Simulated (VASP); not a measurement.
# TaN (Pmmn) in VASP: further runs

The runs below take TaN through single point, relaxation of cell and atoms, with PBE.

All numbers are computed with VASP 6.6.1; they aren't measurements. Logs are shortened: lines on timing, memory, paths and dates and some standing lists are left out, and cuts for length are marked.

### Step 1. The cell of the first run

It takes space group Pmmn (No. 59, orthorhombic). The conventional cell has a = 3.057 Å, b = 4.304 Å, c = 3.289 Å, α = 90.00°, β = 90.00°, γ = 90.00°. Within 3.1 Å of Ta (site symmetry mm2) lie 6 N at 2.18 to 2.26 Å and 6 Ta at 2.94 to 3.06 Å. Within 3.1 Å of N (site symmetry mm2) lie 6 Ta at 2.18 to 2.26 Å and 6 N at 2.96 to 3.06 Å.

The cell was built from a structure type or drawn by symmetry, and may not be a known phase.

### Step 2. Single point, PBE

Contents of INCAR:

```
ALGO = Normal ; EDIFF = 1E-6
ENCUT = 520 ; GGA = PE
ISIF = 2 ; ISMEAR = 0
LASPH = T ; LCHARG = F
LREAL = F ; LWAVE = F
NBANDS = 24 ; NELM = 80
PREC = Accurate ; SIGMA = 0.1
```

Contents of KPOINTS:

```
k-points
0
Gamma
  6 4 6
```

Contents of POSCAR:

```
TaN
1.0
    3.0570429038      0.0000000000      0.0000000000
    0.0000000000      4.3042768714      0.0000000000
    0.0000000000      0.0000000000      3.2892078218
Ta N
2 2
Direct
    0.5000000000      0.5000000000      0.6974532215
    0.0000000000      0.0000000000      0.3025467785
    0.0000000000      0.5000000000      0.2035173163
    0.5000000000      0.0000000000      0.7964826837
```

Potentials or basis: VASP PAW PBE potentials, release 64 (Ta_pv, N).

Command:

```sh
$ cat potpaw_PBE.64/Ta_pv/POTCAR potpaw_PBE.64/N/POTCAR > POTCAR
$ mpirun -np 1 vasp_std > vasp.out
```

OUTCAR:

```text
EDIFF = 1E-6
   ENCUT = 520
   GGA = PE
   ISIF = 2
   ISMEAR = 0
   LASPH = T
   LREAL = F
   NELM = 80
   PREC = Accurate

 ion  position               nearest neighbor table
   1  0.500  0.500  0.697-   4 2.18   4 2.18   3 2.23   3 2.23   3 2.26   3 2.26   2 2.94   2 2.94
                             2 2.94   2 2.94   2 3.31   2 3.31   2 3.31   2 3.31
   2  0.000  0.000  0.303-   3 2.18   3 2.18   4 2.23   4 2.23   4 2.26   4 2.26   1 2.94   1 2.94
                             1 2.94   1 2.94   1 3.31   1 3.31   1 3.31   1 3.31
   3  0.000  0.500  0.204-   2 2.18   2 2.18   1 2.23   1 2.23   1 2.26   1 2.26
   4  0.500  0.000  0.796-   1 2.18   1 2.18   2 2.23   2 2.23   2 2.26   2 2.26

  LATTYP: Found a simple orthorhombic cell.
 ALAT       =     3.0570429038
 B/A-ratio  =     1.0759442786
 C/A-ratio  =     1.4079870669

  Lattice vectors:

 A1 = (  -3.0570429038,   0.0000000000,   0.0000000000)
 A2 = (   0.0000000000,   0.0000000000,   3.2892078218)
 A3 = (   0.0000000000,   4.3042768714,   0.0000000000)

Analysis of symmetry for initial positions (statically):
=====================================================================
 Subroutine PRICEL returns:
 Original cell was already a primitive cell.

 Routine SETGRP: Setting up the symmetry group for a
 simple orthorhombic supercell.

 Subroutine GETGRP returns: Found  8 space group operations
 (whereof  4 operations were pure point group operations)
 out of a pool of  8 trial point group operations.

The static configuration has the point symmetry C_2v.
 The point group associated with its full space group is D_2h.

Analysis of symmetry for dynamics (positions and initial velocities):
=====================================================================
 Subroutine PRICEL returns:
 Original cell was already a primitive cell.

 Routine SETGRP: Setting up the symmetry group for a
 simple orthorhombic supercell.

 Subroutine GETGRP returns: Found  8 space group operations
 (whereof  4 operations were pure point group operations)
 out of a pool of  8 trial point group operations.

The dynamic configuration has the point symmetry C_2v.
 The point group associated with its full space group is D_2h.

 Subroutine INISYM returns: Found  8 space group operations
 (whereof  4 operations are pure point group operations),
 and found     1 'primitive' translations

----------------------------------------------------------------------------------------

[... 91 lines left out ...]
   LNONCOLLINEAR =      F non collinear calculations
   LSORBIT =      F    spin-orbit coupling
   LASPH  =      T    aspherical Exc in radial PAW
   ENCUT  =  520.0 eV  38.22 Ry    6.18 a.u.   5.68  8.00  6.12*2*pi/ulx,y,z
   NELM   =     80;   NELMIN=  2; NELMDL= -5     # of ELM steps
   EDIFF  = 0.1E-05   stopping-criterion for ELM
   LREAL  =      F    real-space projection
   EDIFFG = 0.1E-04   stopping-criterion for IOM
   NSW    =      0    number of steps for IOM
   IBRION =     -1    ionic relax: 0-MD 1-quasi-New 2-CG
   NFREE  =      0    steps in history (QN), initial steepest desc. (CG)
   ISIF   =      2    stress and relaxation
   ISYM   =      2    0-nonsym 1-usesym 2-fastsym
   POTIM  = 0.5000    time-step for ionic-motion
   TEBEG  =    0.0;   TEEND  =   0.0 temperature during run
   PSTRESS=    0.0 pullay stress
   NELECT =      32.0000    total number of electrons
   NUPDOWN=      -1.0000    fix difference up-down
   EMIN   =  10.00;   EMAX   =-10.00  energy-range for DOS
   EFERMI =   0.00;   METHOD = LEGACY
   ISMEAR =     0;   SIGMA  =   0.10  broadening in eV -4-tet -1-fermi 0-gaus
   EFERMI_NEDOS =   21; number of points for ismear=-14 and -15
   IALGO  =     38    algorithm
   IMIX   =      4    mixing-type and parameters
     AMIX     =   0.40;   BMIX     =  1.00
     AMIX_MAG =   1.60;   BMIX_MAG =  1.00
  volume/ion in A,a.u.               =      10.82        73.02
  Fermi-wavevector in a.u.,A,eV,Ry     =   1.480337  2.797431 29.815758  2.191396
  Thomas-Fermi vector in A             =   2.594383
   LORBIT       =      0    0 simple, 1 ext, 2 COOP (PROOUT), +10 PAW based schemes
   GGA     = PE    functional components
   LHFCALC =     F    Hartree Fock is set to
   AEXX    =    0.0000 exact exchange contribution
   IVDW    =     0    specifies the selected vdW correction
   LEPSILON=     F    determine dielectric tensor
   LRPA    =     F    only Hartree local field effects (RPA)
 non-spin polarized calculation
 Gauss-broadening in eV      SIGMA  =   0.10
  energy-cutoff  :      520.00
  volume of cell :       43.28
 maximum number of plane-waves:      1184
 NGX is ok and might be reduce to    24
   NGX = 11   NGY = 17   NGZ = 13

 number of electron      32.0000000 magnetization

 Free energy of the ion-electron system (eV)
  ---------------------------------------------------
  ext. energy  EPLUGINS =         0.00000000
  ---------------------------------------------------
  free energy    TOTEN  =       -43.75546151 eV

  energy without entropy =      -43.75220756  energy(sigma->0) =      -43.75383453

 E-fermi :   9.0146     XC(G=0): -13.3335

 val. band max:        8.9848616906   @ k =   0.0000   0.2500   0.0000
 cond. band min:       9.1084752883   @ k =   0.3333   0.5000   0.1667
 fundamental gap:      0.1236135977
 Fermi energy:         9.0145618250

 k-point     1 :       0.0000    0.0000    0.0000
  band No.  band energies     occupation
      1     -27.1404      2.00000
      2     -26.8400      2.00000
      3     -26.7009      2.00000
      4     -26.5670      2.00000
      5     -26.3848      2.00000
      6     -26.3387      2.00000
[... 637 lines left out ...]
     23      15.7717      0.00000
     24      15.7717      0.00000

 [... further k-points ...]
[... 5 lines left out ...]
  --------------------------------------------------------------------------------------
  -------------------------------------------------------------------------------------
  Total        0.1455003      0.2506115      0.1090005      0.0000000      0.0000000      0.0000000
  in kB        5.3861886      9.2772341      4.0350226      0.0000000      0.0000000      0.0000000
  external PRESSURE =       6.2328151 kB  Pullay stress =       0.0000000 kB

 VOLUME and BASIS-vectors are now :
 -----------------------------------------------------------------------------
  energy-cutoff  :      520.00
  volume of cell :       43.28
      direct lattice vectors                 reciprocal lattice vectors
     3.057042904  0.000000000  0.000000000     0.327113499  0.000000000  0.000000000
     0.000000000  4.304276871  0.000000000     0.000000000  0.232327062  0.000000000
     0.000000000  0.000000000  3.289207822     0.000000000  0.000000000  0.304024572

 POSITION                                       TOTAL-FORCE (eV/Angst)
 -----------------------------------------------------------------------------------
      1.52852      2.15214      2.29407         0.000000      0.000000     -0.017998
      0.00000      0.00000      0.99514         0.000000      0.000000      0.017998
      0.00000      2.15214      0.66941         0.000000      0.000000     -0.004434
      1.52852      0.00000      2.61980         0.000000      0.000000      0.004434
 -----------------------------------------------------------------------------------
    total drift:                                0.000000     -0.000000      0.000000

  FREE ENERGIE OF THE ION-ELECTRON SYSTEM (eV)
  ---------------------------------------------------
  free  energy   TOTEN  =       -43.7554615071 eV

  energy  without entropy=      -43.7522075593  energy(sigma->0) =      -43.75383453
```

OSZICAR:

```text
N       E                     dE             d eps       ncg     rms          rms(c)
DAV:   1     0.268725074463E+03    0.26873E+03   -0.17468E+04  2304   0.142E+03
DAV:   2    -0.355302999584E+02   -0.30426E+03   -0.28919E+03  2712   0.411E+02
DAV:   3    -0.493061210698E+02   -0.13776E+02   -0.13552E+02  2976   0.844E+01
DAV:   4    -0.494769185196E+02   -0.17080E+00   -0.16974E+00  2512   0.953E+00
DAV:   5    -0.494792333544E+02   -0.23148E-02   -0.23132E-02  3024   0.884E-01    0.326E+01
DAV:   6    -0.439634618083E+02    0.55158E+01   -0.22457E+01  2736   0.317E+01    0.140E+01
DAV:   7    -0.438116945204E+02    0.15177E+00   -0.12882E+00  2424   0.755E+00    0.875E+00
DAV:   8    -0.437687230645E+02    0.42971E-01   -0.29663E-01  2896   0.369E+00    0.130E+00
DAV:   9    -0.437555679730E+02    0.13155E-01   -0.49152E-02  2792   0.130E+00    0.266E-01
DAV:  10    -0.437555515220E+02    0.16451E-04   -0.29731E-03  2680   0.488E-01    0.776E-02
DAV:  11    -0.437554626559E+02    0.88866E-04   -0.25900E-04  2856   0.121E-01    0.202E-02
DAV:  12    -0.437554619081E+02    0.74774E-06   -0.29167E-05  2616   0.394E-02    0.545E-03
DAV:  13    -0.437554615071E+02    0.40101E-06   -0.94801E-07  1752   0.796E-03
   1 F= -.43755462E+02 E0= -.43753835E+02  d E =-.325395E-02
```

Run time: 25 s. Hardware: 1 thread of AMD EPYC 9R45 (Zen 5), shared host; peak memory 0.15 GiB.

Results:

* Free energy: -43.7555 eV
* Pressure: 0.6 GPa
* Largest force: 0.018 eV/Å
* Band gap on the k mesh: zero (bands 16 and 17 overlap by 2.82 eV)

Forces on the atoms (eV/Å):
```
Ta   0.000  0.000 -0.018
Ta   0.000  0.000  0.018
N    0.000  0.000 -0.004
N    0.000  0.000  0.004
```

Caveat: the k points lie up to 0.36 Å⁻¹ apart, too coarse for converged energies and pressures of a metal; spin-orbit coupling is left out, which moves the levels of the heavy elements.

### Step 3. Single point, PBE

This run uses another cell than the first one, of 10.95 Å³/atom.

Contents of INCAR:

```
PREC = Accurate
ENCUT = 520
EDIFF = 1E-6
ISMEAR = 0
SIGMA = 0.1
LREAL = False
LASPH = True
NELM = 80
ALGO = Normal
ISIF = 2
LWAVE = False
LCHARG = False
GGA = PE
NBANDS = 24
```

Contents of KPOINTS:

```
Automatic mesh
0
Gamma
  6 4 6
```

Contents of POSCAR:

```
TaN
1.0
    3.2250371200      0.0000000000      0.0000000000
    0.0000000000      4.4132315700      0.0000000000
    0.0000000000      0.0000000000      3.0762505100
Ta N
2 2
Direct
    0.5000000000      0.5000000000      0.7073100100
    0.0000000000      0.0000000000      0.2926899900
    0.0000000000      0.5000000000      0.2150069700
    0.5000000000      0.0000000000      0.7849930300
```

Potentials or basis: VASP PAW PBE potentials, release 64 (Ta_pv, N).

Command:

```sh
$ cat potpaw_PBE.64/Ta_pv/POTCAR potpaw_PBE.64/N/POTCAR > POTCAR
$ mpirun -np 1 vasp_std > vasp.out
```

It took 26 s on 1 thread of AMD EPYC 9R45 (Zen 5), shared host; peak memory 0.15 GiB.

Results (log left out):

```
Free energy            : -43.5908 eV
Pressure               : -3.7 GPa
Largest force          : 0.109 eV/Å
Band gap on the k mesh : zero (bands 16 and 17 overlap by 3.56 eV)
```

Forces in eV/Å, atoms in the order of the input:
```
Ta   0.000  0.000  0.109
Ta   0.000  0.000 -0.109
N    0.000  0.000 -0.048
N    0.000  0.000  0.048
```

Stress tensor (GPa, compression positive):
```
-6.07  0.00  0.00
 0.00 -9.30  0.00
 0.00  0.00  4.16
```

Levels at points of the mesh, in eV from the Fermi level:
```tsv
k point	band 12	band 13	band 14	band 15	band 16	band 17	band 18	band 19	band 20	band 21
(0.00, 0.00, 0.00)	-4.50	-3.75	-3.65	-3.54	-2.37	-1.83	-1.27	0.25	0.49	1.37
(0.50, 0.00, 0.00)	-6.50	-6.36	-6.36	-0.46	-0.46	1.11	1.11	2.43	2.43	2.84
(0.00, 0.50, 0.00)	-4.88	-4.58	-4.58	-3.68	-3.68	0.89	0.89	1.44	1.44	1.66
(0.50, 0.50, 0.00)	-7.15	-6.82	-6.82	1.17	1.17	1.50	1.50	2.12	2.12	4.61
(0.00, 0.00, 0.50)	-7.18	-6.90	-5.18	-0.58	-0.37	1.34	1.58	1.94	2.06	3.20
(0.50, 0.00, 0.50)	-5.42	-4.47	-4.47	-4.09	-4.09	2.22	2.22	3.43	3.43	3.68
(0.00, 0.50, 0.50)	-7.51	-7.10	-7.10	1.73	1.73	1.76	1.76	2.61	2.61	3.49
(0.50, 0.50, 0.50)	-6.61	-6.41	-6.41	-0.17	-0.17	-0.02	-0.02	3.21	3.21	3.79
```

Caveat: the cell stands under tension; spin-orbit coupling is left out, which moves the levels of the heavy elements.

(Part 1 of 3 ends here.)
